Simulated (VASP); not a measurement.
# In (P6_3/mmc) in VASP: relaxation of cell and atoms with PBEsol

Aim: the relaxation of cell and atoms of In with PBEsol.

All numbers are computed with VASP 6.6.1; they aren't measurements. Logs are shortened: lines on timing, memory, paths and dates and some standing lists are left out, and cuts for length are marked.

**1. The cell of the first run**

Symmetry: P6_3/mmc, No. 194, hexagonal system. The conventional cell has a = 3.330 Å, b = 3.330 Å, c = 5.438 Å, α = 90.00°, β = 90.00°, γ = 120.00°. In (site symmetry -6m2) has 12 In at 3.33 Å within 4.4 Å.

This isn't the form of In at room conditions, which is tetragonal.

**2. Relaxation of cell and atoms, PBEsol**

Input file INCAR:

```
  PREC = Accurate
  ENCUT = 500
  EDIFF = 1E-7
  ISMEAR = 1
  SIGMA = 0.1
  LREAL = F
  LASPH = T
  NELM = 120
  ALGO = Normal
  ISIF = 3
  LWAVE = F
  LCHARG = F
  GGA = PS
  IBRION = 2
  NSW = 80
  EDIFFG = -0.03
  GGA_COMPAT = F
  NELMIN = 4
```

Input file KPOINTS:

```
regular mesh
0
Gamma
  7 7 4
```

Input file POSCAR:

```
In
1.0
    3.3300000000      0.0000000000      0.0000000000
   -1.6650000000      2.8838645946      0.0000000000
    0.0000000000      0.0000000000      5.4378900000
In
2
Direct
    0.3333333333      0.6666666667      0.2500000000
    0.6666666667      0.3333333333      0.7500000000
```

Potentials or basis: VASP PAW PBE potentials, release 64 (In_d).

Run with:

```console
$ cat potpaw_PBE.64/In_d/POTCAR > POTCAR
$ mpirun -np 1 vasp_std > vasp.out
```

OUTCAR:

```text
PREC = Accurate
   ENCUT = 500
   EDIFF = 1E-7
   ISMEAR = 1
   LREAL = F
   LASPH = T
   NELM = 120
   ISIF = 3
   GGA = PS
   IBRION = 2
   NSW = 80
   EDIFFG = -0.03
   NELMIN = 4

 ion  position               nearest neighbor table
   1  0.333  0.667  0.250-   2 3.33   2 3.33   2 3.33   2 3.33   2 3.33   2 3.33
   2  0.667  0.333  0.750-   1 3.33   1 3.33   1 3.33   1 3.33   1 3.33   1 3.33

  LATTYP: Found a hexagonal cell.
 ALAT       =     3.3300000000
 C/A-ratio  =     1.6330000000

  Lattice vectors:

 A1 = (   3.3300000000,   0.0000000000,   0.0000000000)
 A2 = (  -1.6650000000,   2.8838645946,   0.0000000000)
 A3 = (   0.0000000000,   0.0000000000,   5.4378900000)

Analysis of symmetry for initial positions (statically):
=====================================================================
 Subroutine PRICEL returns:
 Original cell was already a primitive cell.

 Routine SETGRP: Setting up the symmetry group for a
 hexagonal supercell.

 Subroutine GETGRP returns: Found 24 space group operations
 (whereof 12 operations were pure point group operations)
 out of a pool of 24 trial point group operations.

The static configuration has the point symmetry D_3d.
 The point group associated with its full space group is D_6h.

Analysis of symmetry for dynamics (positions and initial velocities):
=====================================================================
 Subroutine PRICEL returns:
 Original cell was already a primitive cell.

 Routine SETGRP: Setting up the symmetry group for a
 hexagonal supercell.

 Subroutine GETGRP returns: Found 24 space group operations
 (whereof 12 operations were pure point group operations)
 out of a pool of 24 trial point group operations.

The dynamic configuration has the point symmetry D_3d.
 The point group associated with its full space group is D_6h.
[... 150 lines left out ...]

  FORCE on cell =-STRESS in cart. coord.  units (eV):
  Direction    XX          YY          ZZ          XY          YZ          ZX
  --------------------------------------------------------------------------------------
  -------------------------------------------------------------------------------------
  Total       -0.4349824     -0.4349824     -0.3394133      0.0000000     -0.0000000      0.0000000
  in kB      -13.3454363    -13.3454363    -10.4133367      0.0000000     -0.0000000      0.0000000
  external PRESSURE =     -12.3680697 kB  Pullay stress =       0.0000000 kB

 VOLUME and BASIS-vectors are now :
 -----------------------------------------------------------------------------
  energy-cutoff  :      500.00
  volume of cell :       52.22
      direct lattice vectors                 reciprocal lattice vectors
     3.330000000  0.000000000  0.000000000     0.300300300  0.173378459  0.000000000
    -1.665000000  2.883864595  0.000000000     0.000000000  0.346756918  0.000000000
     0.000000000  0.000000000  5.437890000     0.000000000  0.000000000  0.183894856

 POSITION                                       TOTAL-FORCE (eV/Angst)
 -----------------------------------------------------------------------------------
     -0.00000      1.92258      1.35947         0.000000     -0.000000      0.000000
      1.66500      0.96129      4.07842        -0.000000      0.000000      0.000000
 -----------------------------------------------------------------------------------
    total drift:                               -0.000000      0.000000     -0.000000

  FREE ENERGIE OF THE ION-ELECTRON SYSTEM (eV)
  ---------------------------------------------------
  free  energy   TOTEN  =        -5.9472059420 eV

  energy  without entropy=       -5.9463194968  energy(sigma->0) =       -5.94691046

--------------------------------------- Ionic step        2  -------------------------------------------

 number of electron      26.0000019 magnetization

 Free energy of the ion-electron system (eV)
  ---------------------------------------------------
  ext. energy  EPLUGINS =         0.00000000
  ---------------------------------------------------
  free energy    TOTEN  =        -5.95286271 eV

  energy without entropy =       -5.95180878  energy(sigma->0) =       -5.95251140

 E-fermi :   7.8331     XC(G=0): -10.5585

 val. band max:        7.8202645778   @ k =   0.4286  -0.0000   0.2500
 cond. band min:       7.9628263651   @ k =   0.4286  -0.0000   0.0000
 fundamental gap:      0.1425617872
 Fermi energy:         7.8331093017

 k-point     1 :       0.0000    0.0000    0.0000
  band No.  band energies     occupation
      1      -6.9541      2.00000
      2      -6.8745      2.00000
      3      -6.8446      2.00000
      4      -6.8446      2.00000
      5      -6.8126      2.00000
      6      -6.8126      2.00000
[... 457 lines left out ...]
      4      -6.8012      2.00000
      5      -6.7449      2.00000
      6      -6.7449      2.00000
[... 9 lines left out ...]
     16       8.0677     -0.00449
     17      14.9526      0.00000

------------------------ aborting loop because EDIFF is reached ----------------------------------------

  FORCE on cell =-STRESS in cart. coord.  units (eV):
  Direction    XX          YY          ZZ          XY          YZ          ZX
  --------------------------------------------------------------------------------------
  -------------------------------------------------------------------------------------
  Total        0.0315891      0.0315891      0.0183762      0.0000000      0.0000000      0.0000000
  in kB        0.9979985      0.9979985      0.5805632      0.0000000      0.0000000      0.0000000
  external PRESSURE =       0.8588534 kB  Pullay stress =       0.0000000 kB

 VOLUME and BASIS-vectors are now :
 -----------------------------------------------------------------------------
  energy-cutoff  :      500.00
  volume of cell :       50.71
      direct lattice vectors                 reciprocal lattice vectors
     3.295060463  0.000000000  0.000000000     0.303484568  0.175216897 -0.000000000
    -1.647530232  2.853606068 -0.000000000     0.000000000  0.350433794  0.000000000
     0.000000000 -0.000000000  5.393369456     0.000000000  0.000000000  0.185412850

 POSITION                                       TOTAL-FORCE (eV/Angst)
 -----------------------------------------------------------------------------------
     -0.00000      1.90240      1.34834         0.000000      0.000000      0.000000
      1.64753      0.95120      4.04503        -0.000000     -0.000000      0.000000
 -----------------------------------------------------------------------------------
    total drift:                               -0.000000      0.000000     -0.000000

  FREE ENERGIE OF THE ION-ELECTRON SYSTEM (eV)
  ---------------------------------------------------
  free  energy   TOTEN  =        -5.9528627105 eV

  energy  without entropy=       -5.9518087831  energy(sigma->0) =       -5.95251140

 reached required accuracy - stopping structural energy minimisation
```

OSZICAR:

```text
N       E                     dE             d eps       ncg     rms          rms(c)
DAV:   1     0.188240523454E+03    0.18824E+03   -0.13300E+04   816   0.209E+03
DAV:   2     0.525576469651E+01   -0.18298E+03   -0.18153E+03   816   0.386E+02
DAV:   3    -0.576872343810E+01   -0.11024E+02   -0.11000E+02   996   0.117E+02
DAV:   4    -0.602262738683E+01   -0.25390E+00   -0.25386E+00  1030   0.200E+01
[... 15 lines left out ...]
DAV:   6    -0.595286600255E+01   -0.22996E-04   -0.17608E-04  1179   0.853E-02    0.183E-02
DAV:   7    -0.595286248021E+01    0.35223E-05   -0.68274E-06  1013   0.236E-02    0.533E-03
DAV:   8    -0.595286281458E+01   -0.33437E-06   -0.59396E-07   792   0.527E-03    0.229E-03
DAV:   9    -0.595286269771E+01    0.11686E-06   -0.25510E-08   505   0.188E-03    0.432E-04
DAV:  10    -0.595286271053E+01   -0.12813E-07   -0.63882E-09   449   0.119E-03
   2 F= -.59528627E+01 E0= -.59525114E+01  d E =-.565677E-02
```

CONTCAR:

```text
In
   1.00000000000000
     3.2950604633822853    0.0000000000000000    0.0000000000000000
    -1.6475302316911427    2.8536060682926712   -0.0000000000000000
     0.0000000000000000   -0.0000000000000000    5.3933694561301992
  In
     2
Direct
     0.3333333332999970    0.6666666667000030    0.2500000000000000
     0.6666666667000030    0.3333333332999970    0.7500000000000000

  0.00000000E+00  0.00000000E+00  0.00000000E+00
  0.00000000E+00  0.00000000E+00  0.00000000E+00
```

Wall time 31 s (1 thread of Intel Xeon 8481C, shared host); peak memory 0.16 GiB.

What came out:

```
Free energy                           : -5.9529 eV
Relaxed volume                        : 25.36 Å³/atom
Relaxed cell                          : a = 3.295 Å, b = 3.295 Å, c = 5.393 Å, α = 90.00°, β = 90.00°, γ = 120.00°
Space group after relaxing (to 0.1 Å) : P6_3/mmc (No. 194)
Energy gained by relaxing             : 2.8 meV/atom
Ionic steps                           : 2
Pressure after relaxing               : 0.1 GPa
Band gap on the k mesh                : zero (bands 13 and 14 overlap by 6.13 eV)
```

The path:
```
step  energy change (eV)  largest force (eV/Å)  pressure (GPa)  volume (Å³)
   1              0.0000                0.0000           -1.24        52.22
   2             -0.0057                0.0000            0.09        50.71
```

Final structure:
```
In
1.0
     3.29506    0.00000    0.00000
    -1.64753    2.85361    0.00000
     0.00000    0.00000    5.39337
In
2
Direct
  0.33333 0.66667 0.25000
  0.66667 0.33333 0.75000
```

Caveat: the PAW data sets were made with another functional, which shifts forces and pressure a little; spin-orbit coupling is left out, which moves the levels of the heavy elements.

The gap in the log of VASP goes by the Fermi energy; the results here count the filled bands.